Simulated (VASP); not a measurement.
Runs of VASP 6.6.1 on HoTeI. The structure is that of space group P-6m2 (No. 187), or close to it. The cells are those of the table. The cell was generated, and may not be a known phase.

```tsv
task	cell	k mesh	gap on the mesh (eV)	pressure (GPa)	relaxed volume (Å³/atom)
relaxation of cell and atoms	relaxed from a = 5.572, b = 5.572, c = 3.427 Å, angles 90.0, 90.0, 120.0°, 3 atoms	6 × 6 × 6	none	0.0	(a)
single point	a = 5.598, b = 5.598, c = 3.438 Å, angles 90.0, 90.0, 120.0°, 3 atoms	12 × 12 × 14	none	0.0	-
relaxation of cell and atoms	relaxed from a = 4.777, b = 4.777, c = 5.262 Å, angles 90.0, 90.0, 120.0°, 3 atoms	6 × 6 × 4	none	0.0	30.80
single point	a = 4.777, b = 4.777, c = 5.262 Å, angles 90.0, 90.0, 120.0°, 3 atoms	6 × 6 × 4	none	7.3	-
single point	a = 5.557, b = 5.557, c = 3.493 Å, angles 90.0, 90.0, 120.0°, 3 atoms	6 × 6 × 6	none	0.0	-
relaxation of cell and atoms	relaxed from a = 5.557, b = 5.557, c = 3.493 Å, angles 90.0, 90.0, 120.0°, 3 atoms	12 × 12 × 14	none	0.0	31.13
single point	a = 5.572, b = 5.572, c = 3.427 Å, angles 90.0, 90.0, 120.0°, 3 atoms	6 × 6 × 4	none	(b)	-
```

Alike in all rows: level PBE; potentials or basis VASP PAW PBE potentials, release 64 (Ho_3, Te, I), 4f in core; no spin polarisation; cutoff (eV) 500; smearing gaussian 0.1 eV.

Question: Fill in the values left out.

Answer: (a) 31.16; (b) 0.1.

Caveats: some runs use coarse meshes; spin-orbit coupling is left out, which moves the levels of the heavy elements; the 4f electrons are frozen in the core, so they carry no moment and show no levels; the run has no spin polarisation; a cell axis changed by over 15 % at a fixed basis, so the end point is rough (at least some runs); the stress differs along the axes, from -7 to 14 GPa (at least some runs).

A k mesh can miss the band edges, and the runs leave out spin-orbit coupling on Ho, I, Te.

A gap of «none» marks levels without a gap at the run's occupations.

Wall-clock times with 3 atoms in the input: PBE single point (4 runs), 18 s to 1.9 min each; PBE cell relaxation (3 runs), 57 s to 4.5 min each. They ran on one MPI rank of AMD EPYC 9R45 (Zen 5). Launch command: `mpirun -np 1 vasp_std > vasp.out`. This isn't a like-for-like benchmark. The hosts were shared with other jobs, which can slow a run.
